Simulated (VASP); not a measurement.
# CdS in VASP: notebook

CdS is run at these levels: PBE; tasks: single point.

Everything below comes from runs of VASP 6.6.1. Logs are shortened: lines on timing, memory, paths and dates and some standing lists are left out, and cuts for length are marked.

## Step 1: The cell of the first run

The cell holds a slab with vacuum, 2 atoms: a = 4.261 Å, b = 4.261 Å, c = 15.049 Å, α = 90.00°, β = 90.00°, γ = 120.00°.

## Step 2: Single point, PBE

Input file INCAR:

```
  ALGO = Normal
  EDIFF = 1E-6
  ENCUT = 400
  GGA = PE
  GGA_COMPAT = F
  ISIF = 2
  ISMEAR = -1
  LASPH = T
  LCHARG = F
  LREAL = F
  LWAVE = F
  NBANDS = 16
  NELM = 120
  NELMDL = -8
  PREC = Accurate
  SIGMA = 0.02
```

Input file KPOINTS:

```
k-points
0
Gamma
  11 11 1
```

Input file POSCAR:

```
CdS
1.0
    4.2611695877      0.0000000000      0.0000000000
   -2.1305847939      3.6902811128      0.0000000000
    0.0000000000      0.0000000000     15.0486612573
Cd S
1 1
Direct
    0.0000000000      0.0000000000      0.5022813109
    0.6666666700      0.3333333300      0.4983832000
```

Potentials or basis: VASP PAW PBE potentials, release 64 (Cd, S).

Run with:

```bash
> cat potpaw_PBE.64/Cd/POTCAR potpaw_PBE.64/S/POTCAR > POTCAR
> mpirun -np 1 vasp_std > vasp.out
```

OUTCAR:

```text
EDIFF = 1E-6
   ENCUT = 400
   GGA = PE
   ISIF = 2
   ISMEAR = -1
   LASPH = T
   LREAL = F
   NELM = 120
   NELMDL = -8
   PREC = Accurate

 ion  position               nearest neighbor table
   1  0.000  0.000  0.502-   2 2.46   2 2.46   2 2.46
   2  0.667  0.333  0.498-   1 2.46   1 2.46   1 2.46

  LATTYP: Found a hexagonal cell.
 ALAT       =     4.2611695877
 C/A-ratio  =     3.5315799917

  Lattice vectors:

 A1 = (   4.2611695877,   0.0000000000,   0.0000000000)
 A2 = (  -2.1305847939,   3.6902811128,   0.0000000000)
 A3 = (   0.0000000000,   0.0000000000,  15.0486612573)

Analysis of symmetry for initial positions (statically):
=====================================================================
 Subroutine PRICEL returns:
 Original cell was already a primitive cell.

 Routine SETGRP: Setting up the symmetry group for a
 hexagonal supercell.

 Subroutine GETGRP returns: Found  6 space group operations
 (whereof  6 operations were pure point group operations)
 out of a pool of 24 trial point group operations.

The static configuration has the point symmetry C_3v.

Analysis of symmetry for dynamics (positions and initial velocities):
=====================================================================
 Subroutine PRICEL returns:
 Original cell was already a primitive cell.

 Routine SETGRP: Setting up the symmetry group for a
 hexagonal supercell.

 Subroutine GETGRP returns: Found  6 space group operations
 (whereof  6 operations were pure point group operations)
 out of a pool of 24 trial point group operations.

The dynamic configuration has the point symmetry C_3v.

 Subroutine INISYM returns: Found  6 space group operations
 (whereof  6 operations are pure point group operations),
 and found     1 'primitive' translations

----------------------------------------------------------------------------------------

                                     Primitive cell

  volume of cell :     236.6389

  direct lattice vectors                    reciprocal lattice vectors
     4.261169588  0.000000000  0.000000000     0.234677353  0.135491033  0.000000000
    -2.130584794  3.690281113  0.000000000     0.000000000  0.270982066  0.000000000
     0.000000000  0.000000000 15.048661257     0.000000000  0.000000000  0.066451094

  length of vectors
     4.261169588  4.261169588 15.048661257     0.270982066  0.270982066  0.066451094

  position of ions in fractional coordinates (direct lattice)
[... 68 lines left out ...]
   ENCUT  =  400.0 eV  29.40 Ry    5.42 a.u.   6.95  6.95 24.54*2*pi/ulx,y,z
   NELM   =    120;   NELMIN=  2; NELMDL= -8     # of ELM steps
   EDIFF  = 0.1E-05   stopping-criterion for ELM
   LREAL  =      F    real-space projection
   EDIFFG = 0.1E-04   stopping-criterion for IOM
   NSW    =      0    number of steps for IOM
   IBRION =     -1    ionic relax: 0-MD 1-quasi-New 2-CG
   NFREE  =      0    steps in history (QN), initial steepest desc. (CG)
   ISIF   =      2    stress and relaxation
   ISYM   =      2    0-nonsym 1-usesym 2-fastsym
   POTIM  = 0.5000    time-step for ionic-motion
   TEBEG  =    0.0;   TEEND  =   0.0 temperature during run
   PSTRESS=    0.0 pullay stress
   NELECT =      18.0000    total number of electrons
   NUPDOWN=      -1.0000    fix difference up-down
   EMIN   =  10.00;   EMAX   =-10.00  energy-range for DOS
   EFERMI =   0.00;   METHOD = LEGACY
   ISMEAR =    -1;   SIGMA  =   0.02  broadening in eV -4-tet -1-fermi 0-gaus
   EFERMI_NEDOS =   21; number of points for ismear=-14 and -15
   IALGO  =     38    algorithm
   IMIX   =      4    mixing-type and parameters
     AMIX     =   0.40;   BMIX     =  1.00
     AMIX_MAG =   1.60;   BMIX_MAG =  1.00
  volume/ion in A,a.u.               =     118.32       798.46
  Fermi-wavevector in a.u.,A,eV,Ry     =   0.693645  1.310798  6.546344  0.481143
  Thomas-Fermi vector in A             =   1.775916
   LORBIT       =      0    0 simple, 1 ext, 2 COOP (PROOUT), +10 PAW based schemes
   GGA     = PE    functional components
   LHFCALC =     F    Hartree Fock is set to
   AEXX    =    0.0000 exact exchange contribution
   IVDW    =     0    specifies the selected vdW correction
   LEPSILON=     F    determine dielectric tensor
   LRPA    =     F    only Hartree local field effects (RPA)
 non-spin polarized calculation
  energy-cutoff  :      400.00
  volume of cell :      236.64
 maximum number of plane-waves:      4328
 NGX is ok and might be reduce to    28

 number of electron      18.0000010 magnetization

 Free energy of the ion-electron system (eV)
  ---------------------------------------------------
  ext. energy  EPLUGINS =         0.00000000
  ---------------------------------------------------
  free energy    TOTEN  =        -5.64555747 eV

  energy without entropy =       -5.64555747  energy(sigma->0) =       -5.64555747

 E-fermi :  -3.9142     XC(G=0):  -2.6639

 val. band max:       -4.3740495601   @ k =   0.0000   0.0000   0.0000
 cond. band min:      -2.7565684751   @ k =   0.0000   0.0000   0.0000
 fundamental gap:      1.6174810850
 Fermi energy:        -3.9142138335

 k-point     1 :       0.0000    0.0000    0.0000
  band No.  band energies     occupation
      1     -15.9809      2.00000
      2     -12.0072      2.00000
      3     -12.0072      2.00000
      4     -11.5021      2.00000
      5     -11.5021      2.00000
      6     -11.2911      2.00000
[... 281 lines left out ...]
      3     -11.6842      2.00000
      4     -11.6016      2.00000
      5     -11.5396      2.00000
      6     -10.9555      2.00000
[... 8 lines left out ...]
     15       4.6412      0.00000
     16       4.6837      0.00000

------------------------ aborting loop because EDIFF is reached ----------------------------------------

  FORCE on cell =-STRESS in cart. coord.  units (eV):
  Direction    XX          YY          ZZ          XY          YZ          ZX
  --------------------------------------------------------------------------------------
  -------------------------------------------------------------------------------------
  Total       -0.1752196     -0.1752196     -0.1350616      0.0000000     -0.0000000      0.0000000
  in kB       -1.1863346     -1.1863346     -0.9144425      0.0000000     -0.0000000      0.0000000
  external PRESSURE =      -1.0957039 kB  Pullay stress =       0.0000000 kB

 VOLUME and BASIS-vectors are now :
 -----------------------------------------------------------------------------
  energy-cutoff  :      400.00
  volume of cell :      236.64
      direct lattice vectors                 reciprocal lattice vectors
     4.261169588  0.000000000  0.000000000     0.234677353  0.135491033  0.000000000
    -2.130584794  3.690281113  0.000000000     0.000000000  0.270982066  0.000000000
     0.000000000  0.000000000 15.048661257     0.000000000  0.000000000  0.066451094

 POSITION                                       TOTAL-FORCE (eV/Angst)
 -----------------------------------------------------------------------------------
      0.00000      0.00000      7.55866         0.000000      0.000000     -0.013922
      2.13058      1.23009      7.50000        -0.000000     -0.000000      0.013922
 -----------------------------------------------------------------------------------
    total drift:                               -0.000010      0.000006      0.000361

  FREE ENERGIE OF THE ION-ELECTRON SYSTEM (eV)
  ---------------------------------------------------
  free  energy   TOTEN  =        -5.6455574745 eV

  energy  without entropy=       -5.6455574745  energy(sigma->0) =       -5.64555747
```

It took 44 s on 1 thread of Intel Xeon 8481C, shared host; peak memory 0.27 GiB.

What came out:

| Item | Value |
| --- | --- |
| Free energy | -5.6456 eV |
| Largest force | 0.014 eV/Å |
| Band gap on the k mesh | 1.62 eV |

Forces on the atoms (eV/Å):
```
Cd   0.000  0.000 -0.014
S    0.000  0.000  0.014
```

Levels at points of the mesh, in eV from the valence-band top:
```tsv
k point	band 7	band 8	band 9	band 10	band 11	band 12
(0.00, 0.00, 0.00)	-1.16	0.00	0.00	1.62	5.17	5.36
```

Caveat: there is no dipole correction, which matters where the two faces differ.

## Step 3: Single point, PBE

Input file INCAR:

```
SYSTEM = CdS
PREC = Accurate
ENCUT = 400
EDIFF = 1E-6
ISMEAR = -1
SIGMA = 0.02
LREAL = .False.
LASPH = .True.
NELM = 120
ALGO = Normal
ISIF = 2
LWAVE = .False.
LCHARG = .False.
GGA = PE
NBANDS = 16
GGA_COMPAT = .False.
NELMDL = -8
```

Input file KPOINTS:

```
regular mesh
0
Gamma
  11 11 1
  0 0 0
```

Changes to POSCAR since step 2:

```diff
@@ -8,3 +8,3 @@
 Direct
-    0.0000000000      0.0000000000      0.5022813109
+    0.0000000000      0.0000000000      0.5016168000
     0.6666666700      0.3333333300      0.4983832000
```

Potentials or basis: VASP PAW PBE potentials, release 64 (Cd, S).

Run with:

```bash
> cat potpaw_PBE.64/Cd/POTCAR potpaw_PBE.64/S/POTCAR > POTCAR
> mpirun -np 1 vasp_std > vasp.out
```

Run time: 60 s. Hardware: 1 thread of Intel Xeon 8481C, shared host; peak memory 0.27 GiB.

It converged, with:

| Quantity | Value |
| --- | --- |
| Free energy | -5.6457 eV |
| Largest force | 0.012 eV/Å |
| Band gap on the k mesh | 1.62 eV |

Forces in eV/Å, atoms in the order of the input:
```
Cd   0.000  0.000 -0.012
S    0.000  0.000  0.012
```

Levels at points of the mesh, in eV from the valence-band top:
```tsv
k point	band 7	band 8	band 9	band 10	band 11	band 12
(0.00, 0.00, 0.00)	-1.16	0.00	0.00	1.62	5.18	5.35
```

Caveat: there is no dipole correction, which matters where the two faces differ.

## Step 4: Single point, PBE

Input file INCAR:

```
PREC = Accurate
ENCUT = 400
EDIFF = 1E-6
ISMEAR = -1
SIGMA = 0.02
LREAL = F
LASPH = T
NELM = 120
ALGO = Normal
ISIF = 2
LWAVE = F
LCHARG = F
GGA = PE
NBANDS = 16
GGA_COMPAT = F
NELMDL = -8
```

Input file KPOINTS:

```
regular mesh
0
Gamma
  11 11 1
```

Changes to POSCAR since step 3:

```diff
@@ -8,3 +8,3 @@
 Direct
-    0.0000000000      0.0000000000      0.5016168000
+    0.0000000000      0.0000000000      0.5009522891
     0.6666666700      0.3333333300      0.4983832000
```

Potentials or basis: VASP PAW PBE potentials, release 64 (Cd, S).

Run with:

```bash
> cat potpaw_PBE.64/Cd/POTCAR potpaw_PBE.64/S/POTCAR > POTCAR
> mpirun -np 1 vasp_std > vasp.out
```

OUTCAR:

```text
PREC = Accurate
   ENCUT = 400
   EDIFF = 1E-6
   ISMEAR = -1
   LREAL = F
   LASPH = T
   NELM = 120
   ISIF = 2
   GGA = PE
   NELMDL = -8

 ion  position               nearest neighbor table
   1  0.000  0.000  0.501-   2 2.46   2 2.46   2 2.46
   2  0.667  0.333  0.498-   1 2.46   1 2.46   1 2.46

  LATTYP: Found a hexagonal cell.
 ALAT       =     4.2611695877
 C/A-ratio  =     3.5315799917

[... 479 lines left out ...]
     15       4.6438      0.00000
     16       4.6861      0.00000

------------------------ aborting loop because EDIFF is reached ----------------------------------------

  FORCE on cell =-STRESS in cart. coord.  units (eV):
  Direction    XX          YY          ZZ          XY          YZ          ZX
  --------------------------------------------------------------------------------------
  -------------------------------------------------------------------------------------
  Total       -0.1673806     -0.1673806     -0.1355448      0.0000000      0.0000000     -0.0000000
  in kB       -1.1332603     -1.1332603     -0.9177137      0.0000000      0.0000000     -0.0000000
  external PRESSURE =      -1.0614114 kB  Pullay stress =       0.0000000 kB

 VOLUME and BASIS-vectors are now :
 -----------------------------------------------------------------------------
  energy-cutoff  :      400.00
  volume of cell :      236.64
      direct lattice vectors                 reciprocal lattice vectors
     4.261169588  0.000000000  0.000000000     0.234677353  0.135491033  0.000000000
    -2.130584794  3.690281113  0.000000000     0.000000000  0.270982066  0.000000000
     0.000000000  0.000000000 15.048661257     0.000000000  0.000000000  0.066451094

 POSITION                                       TOTAL-FORCE (eV/Angst)
 -----------------------------------------------------------------------------------
      0.00000      0.00000      7.53866        -0.000000      0.000000     -0.009195
      2.13058      1.23009      7.50000         0.000000     -0.000000      0.009195
 -----------------------------------------------------------------------------------
    total drift:                               -0.000010      0.000006     -0.000015

  FREE ENERGIE OF THE ION-ELECTRON SYSTEM (eV)
  ---------------------------------------------------
  free  energy   TOTEN  =        -5.6457880824 eV

  energy  without entropy=       -5.6457880824  energy(sigma->0) =       -5.64578808
```

Wall time 43 s (1 thread of Intel Xeon 8481C, shared host); peak memory 0.27 GiB.

Results:

| Item | Value |
| --- | --- |
| Free energy | -5.6458 eV |
| Largest force | 0.009 eV/Å |
| Band gap on the k mesh | 1.62 eV |

Forces on the atoms (eV/Å):
```
Cd   0.000  0.000 -0.009
S    0.000  0.000  0.009
```

Caveat: there is no dipole correction, which matters where the two faces differ.

## Step 5: Overview

| cell | gap on the mesh (eV) | largest force (eV/Å) |
| --- | --- | --- |
| as given, atomic positions A | 1.62 | 0.01 |
| as given, atomic positions B | 1.62 | 0.01 |
| as given, atomic positions C | 1.62 | 0.01 |

Alike in all rows: task single point; level PBE; potentials or basis VASP PAW PBE potentials, release 64 (Cd, S); no spin polarisation; k mesh 11 × 11 × 1; cutoff (eV) 400; smearing fermi-dirac 0.02 eV.

Caveats: there is no dipole correction, which matters where the two faces differ.

Absolute energies hang on the potentials; compare differences alone.
